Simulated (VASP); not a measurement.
# TlCl (Pm-3m) in VASP: notebook, part 2 of 2

VASP 6.6.1. The steps go on from the part before.

## 3. Single point, PBE+D3(BJ) (29.16 Å³/atom)

This run uses another cell than the first one, of 29.16 Å³/atom.

INCAR reads:

```
  PREC = Accurate
  ENCUT = 500
  EDIFF = 1E-6
  ISMEAR = 0
  SIGMA = 0.02
  LREAL = F
  LASPH = T
  NELM = 120
  ALGO = Normal
  ISIF = 2
  LWAVE = F
  LCHARG = F
  GGA = PE
  IVDW = 12
  NBANDS = 17
  GGA_COMPAT = F
```

KPOINTS reads:

```
regular mesh
0
Gamma
  8 8 8
```

POSCAR reads:

```
TlCl
1.0
    3.8781044712      0.0000000000      0.0000000000
    0.0000000000      3.8781044712      0.0000000000
    0.0000000000      0.0000000000      3.8781044712
Tl Cl
1 1
Direct
    0.0000000000      0.0000000000      0.0000000000
    0.5000000000      0.5000000000      0.5000000000
```

Potentials or basis: VASP PAW PBE potentials, release 64 (Tl_d, Cl).

Command:

```bash
$ cat potpaw_PBE.64/Tl_d/POTCAR potpaw_PBE.64/Cl/POTCAR > POTCAR
$ mpirun -np 1 vasp_std > vasp.out
```

OUTCAR:

```text
PREC = Accurate
   ENCUT = 500
   EDIFF = 1E-6
   ISMEAR = 0
   LREAL = F
   LASPH = T
   NELM = 120
   ISIF = 2
   GGA = PE
   IVDW = 12
 IVDW          = 12

 ion  position               nearest neighbor table
   1  0.000  0.000  0.000-   2 3.36   2 3.36   2 3.36   2 3.36   2 3.36   2 3.36   2 3.36   2 3.36

   2  0.500  0.500  0.500-   1 3.36   1 3.36   1 3.36   1 3.36   1 3.36   1 3.36   1 3.36   1 3.36

  LATTYP: Found a simple cubic cell.
 ALAT       =     3.8781044712

  Lattice vectors:

 A1 = (   3.8781044712,   0.0000000000,   0.0000000000)
 A2 = (   0.0000000000,   3.8781044712,   0.0000000000)
 A3 = (   0.0000000000,   0.0000000000,   3.8781044712)

Analysis of symmetry for initial positions (statically):
=====================================================================
 Subroutine PRICEL returns:
 Original cell was already a primitive cell.

 Routine SETGRP: Setting up the symmetry group for a
 simple cubic supercell.

 Subroutine GETGRP returns: Found 48 space group operations
 (whereof 48 operations were pure point group operations)
 out of a pool of 48 trial point group operations.

The static configuration has the point symmetry O_h .

Analysis of symmetry for dynamics (positions and initial velocities):
=====================================================================
 Subroutine PRICEL returns:
 Original cell was already a primitive cell.

 Routine SETGRP: Setting up the symmetry group for a
 simple cubic supercell.

 Subroutine GETGRP returns: Found 48 space group operations
 (whereof 48 operations were pure point group operations)
 out of a pool of 48 trial point group operations.

The dynamic configuration has the point symmetry O_h .

 Subroutine INISYM returns: Found 48 space group operations
 (whereof 48 operations are pure point group operations),
 and found     1 'primitive' translations

[... 111 lines left out ...]
   IALGO  =     38    algorithm
   IMIX   =      4    mixing-type and parameters
     AMIX     =   0.40;   BMIX     =  1.00
     AMIX_MAG =   1.60;   BMIX_MAG =  1.00
  volume/ion in A,a.u.               =      29.16       196.80
  Fermi-wavevector in a.u.,A,eV,Ry     =   1.145861  2.165364 17.864419  1.312998
  Thomas-Fermi vector in A             =   2.282548
   LORBIT       =      0    0 simple, 1 ext, 2 COOP (PROOUT), +10 PAW based schemes
   GGA     = PE    functional components
   LHFCALC =     F    Hartree Fock is set to
   AEXX    =    0.0000 exact exchange contribution
   IVDW    =    12    specifies the selected vdW correction
   LEPSILON=     F    determine dielectric tensor
   LRPA    =     F    only Hartree local field effects (RPA)
 non-spin polarized calculation
 Gauss-broadening in eV      SIGMA  =   0.02
  energy-cutoff  :      500.00
  volume of cell :       58.33
 maximum number of plane-waves:      1498
   NGX = 15   NGY = 15   NGZ = 15

 number of electron      19.9999996 magnetization

 Free energy of the ion-electron system (eV)
  ---------------------------------------------------
  ext. energy  EPLUGINS =         0.00000000
  ---------------------------------------------------
  free energy    TOTEN  =        -6.01448999 eV

  energy without entropy =       -6.01448999  energy(sigma->0) =       -6.01448999

 E-fermi :   2.4498     XC(G=0):  -8.9720

 val. band max:        2.3379139466   @ k =   0.5000   0.0000   0.0000
 cond. band min:       4.5036713019   @ k =   0.5000   0.0000   0.0000
 fundamental gap:      2.1657573553
 Fermi energy:         2.4497728145

 k-point     1 :       0.0000    0.0000    0.0000
  band No.  band energies     occupation
      1     -11.2339      2.00000
      2      -7.5306      2.00000
      3      -7.5306      2.00000
      4      -7.3083      2.00000
      5      -7.3083      2.00000
      6      -7.3083      2.00000
[... 457 lines left out ...]
      4      -7.3673      2.00000
      5      -7.3446      2.00000
      6      -7.2723      2.00000
[... 9 lines left out ...]
     16      13.9293      0.00000
     17      15.9625      0.00000

 [... further k-points ...]

------------------------ aborting loop because EDIFF is reached ----------------------------------------

 Edisp (eV)   -0.51722

 E8    (eV) :    -0.2377

  FORCE on cell =-STRESS in cart. coord.  units (eV):
  Direction    XX          YY          ZZ          XY          YZ          ZX
  --------------------------------------------------------------------------------------
  -------------------------------------------------------------------------------------
  Total       0.91198     0.91198     0.91198     0.00000     0.00000     0.00000
  in kB      25.05178    25.05178    25.05178     0.00000     0.00000     0.00000
  external pressure =       25.05 kB  Pullay stress =        0.00 kB

 VOLUME and BASIS-vectors are now :
 -----------------------------------------------------------------------------
  energy-cutoff  :      500.00
  volume of cell :       58.33
      direct lattice vectors                 reciprocal lattice vectors
     3.878104471  0.000000000  0.000000000     0.257857932  0.000000000  0.000000000
     0.000000000  3.878104471  0.000000000     0.000000000  0.257857932  0.000000000
     0.000000000  0.000000000  3.878104471     0.000000000  0.000000000  0.257857932

 POSITION                                       TOTAL-FORCE (eV/Angst)
 -----------------------------------------------------------------------------------
      0.00000      0.00000      0.00000         0.000000      0.000000      0.000000
      1.93905      1.93905      1.93905         0.000000      0.000000      0.000000
 -----------------------------------------------------------------------------------
    total drift:                               -0.000000      0.000000      0.000000

  FREE ENERGIE OF THE ION-ELECTRON SYSTEM (eV)
  ---------------------------------------------------
  free  energy   TOTEN  =        -6.5317106207 eV

  energy  without entropy=       -6.5317106207  energy(sigma->0) =       -6.53171062
```

OSZICAR:

```text
N       E                     dE             d eps       ncg     rms          rms(c)
DAV:   1     0.981001170635E+02    0.98100E+02   -0.97326E+03  1238   0.100E+03
DAV:   2    -0.254908006720E+01   -0.10065E+03   -0.96862E+02  1468   0.224E+02
DAV:   3    -0.642372189912E+01   -0.38746E+01   -0.38620E+01  1394   0.392E+01
DAV:   4    -0.645182119134E+01   -0.28099E-01   -0.28095E-01  1523   0.391E+00
DAV:   5    -0.645219679209E+01   -0.37560E-03   -0.37559E-03  1482   0.431E-01    0.308E+00
DAV:   6    -0.604565383791E+01    0.40654E+00   -0.70924E-01  1304   0.431E+00    0.198E+00
DAV:   7    -0.601603552510E+01    0.29618E-01   -0.14626E-01  1351   0.172E+00    0.126E+00
DAV:   8    -0.601504085485E+01    0.99467E-03   -0.24970E-02  1323   0.102E+00    0.312E-01
DAV:   9    -0.601428283272E+01    0.75802E-03   -0.23864E-03  1435   0.241E-01    0.140E-01
DAV:  10    -0.601450801432E+01   -0.22518E-03   -0.80941E-04  1272   0.134E-01    0.714E-02
DAV:  11    -0.601449025911E+01    0.17755E-04   -0.54483E-05  1462   0.427E-02    0.201E-02
DAV:  12    -0.601448998554E+01    0.27356E-06   -0.53047E-06  1333   0.132E-02
   1 F= -.65317106E+01 E0= -.65317106E+01  d E =-.171844E-17
```

stdout:

```text
POSCAR found type information on POSCAR TlCl
 POSCAR found :  2 types and       2 ions
 scaLAPACK will be used
 LDA part: xc-table for (Slater+PW92), standard interpolation
 POSCAR, INCAR and KPOINTS ok, starting setup
 FFT: planning ... GRIDC
 FFT: planning ... GRID_SOFT
 FFT: planning ... GRID
 WAVECAR not read
 entering main loop
```

Run time: 13 s. Hardware: 1 thread of Intel Xeon Platinum 8488C (Sapphire Rapids), shared host; peak memory 0.18 GiB.

Results:

```yaml
Free_energy: -6.5317 eV
Pressure: 2.5 GPa
Band_gap_on_the_k_mesh: 2.17 eV
Dispersion_energy_per_atom: -0.259 eV
```

Levels at points of the mesh, in eV from the valence-band top:
| k point | band 8 | band 9 | band 10 | band 11 | band 12 | band 13 |
| --- | --- | --- | --- | --- | --- | --- |
| (0.00, 0.00, 0.00) | -1.37 | -1.37 | -1.37 | 7.69 | 7.69 | 7.69 |
| (0.50, 0.00, 0.00) | -0.97 | -0.97 | 0.00 | 2.17 | 6.56 | 6.56 |
| (0.50, 0.50, 0.00) | -2.75 | -2.75 | -0.92 | 4.86 | 4.86 | 8.33 |
| (0.50, 0.50, 0.50) | -1.85 | -1.85 | -1.85 | 2.67 | 2.67 | 2.67 |

Caveat: spin-orbit coupling is left out, which moves the levels of the heavy elements.

## 4. Single point, PBE+D3(BJ)

This run uses another cell than the first one, of 30.06 Å³/atom.

INCAR reads:

```
SYSTEM = TlCl
PREC = Accurate ; ENCUT = 500
EDIFF = 1E-6 ; ISMEAR = 0
SIGMA = 0.02 ; LREAL = .False.
LASPH = .True. ; NELM = 120
ALGO = Normal ; ISIF = 2
LWAVE = .False. ; LCHARG = .False.
GGA = PE ; IVDW = 12
NBANDS = 17 ; GGA_COMPAT = .False.
```

KPOINTS reads:

```
regular mesh
0
Gamma
  8 8 8
  0 0 0
```

POSCAR reads:

```
TlCl
1.0
    3.9176796992      0.0000000000      0.0000000000
    0.0000000000      3.9176796992      0.0000000000
    0.0000000000      0.0000000000      3.9176796992
Tl Cl
1 1
Direct
    0.0000000000      0.0000000000      0.0000000000
    0.5000000000      0.5000000000      0.5000000000
```

Command:

```bash
$ cat potpaw_PBE.64/Tl_d/POTCAR potpaw_PBE.64/Cl/POTCAR > POTCAR
$ mpirun -np 1 vasp_std > vasp.out
```

It took 16 s on 1 thread of Intel Xeon Platinum 8488C (Sapphire Rapids), shared host; peak memory 0.19 GiB.

Results (log left out):

* Free energy: -6.5500 eV
* Pressure: -0.1 GPa
* Band gap on the k mesh: 2.24 eV
* Dispersion energy per atom: -0.268 eV

Levels at points of the mesh, in eV from the valence-band top:
| k point | band 7 | band 8 | band 9 | band 10 | band 11 | band 12 | band 13 | band 14 |
| --- | --- | --- | --- | --- | --- | --- | --- | --- |
| (0.00, 0.00, 0.00) | -4.41 | -1.24 | -1.24 | -1.24 | 7.58 | 7.58 | 7.58 | 7.99 |
| (0.50, 0.00, 0.00) | -5.07 | -0.86 | -0.86 | 0.00 | 2.24 | 6.55 | 6.55 | 9.02 |
| (0.50, 0.50, 0.00) | -3.28 | -2.55 | -2.55 | -0.81 | 4.83 | 4.83 | 8.20 | 8.46 |
| (0.50, 0.50, 0.50) | -2.23 | -1.70 | -1.70 | -1.70 | 2.77 | 2.77 | 2.77 | 12.51 |

Caveat: spin-orbit coupling is left out, which moves the levels of the heavy elements. A k mesh can miss the band edges.

## 5. The runs side by side

| cell | gap on the mesh (eV) | pressure (GPa) |
| --- | --- | --- |
| a = 3.838 Å, 2 atoms | 2.09 | 0.4 |
| a = 3.878 Å, 2 atoms | 2.17 | 2.5 |
| a = 3.918 Å, 2 atoms | 2.24 | -0.1 |

Alike in all rows: task single point; level PBE+D3(BJ); potentials or basis VASP PAW PBE potentials, release 64 (Tl_d, Cl); no spin polarisation; k mesh 8 × 8 × 8; cutoff (eV) 500; smearing gaussian 0.02 eV.

Caveats: spin-orbit coupling is left out, which moves the levels of the heavy elements.

Absolute energies hang on the potentials; compare differences alone.
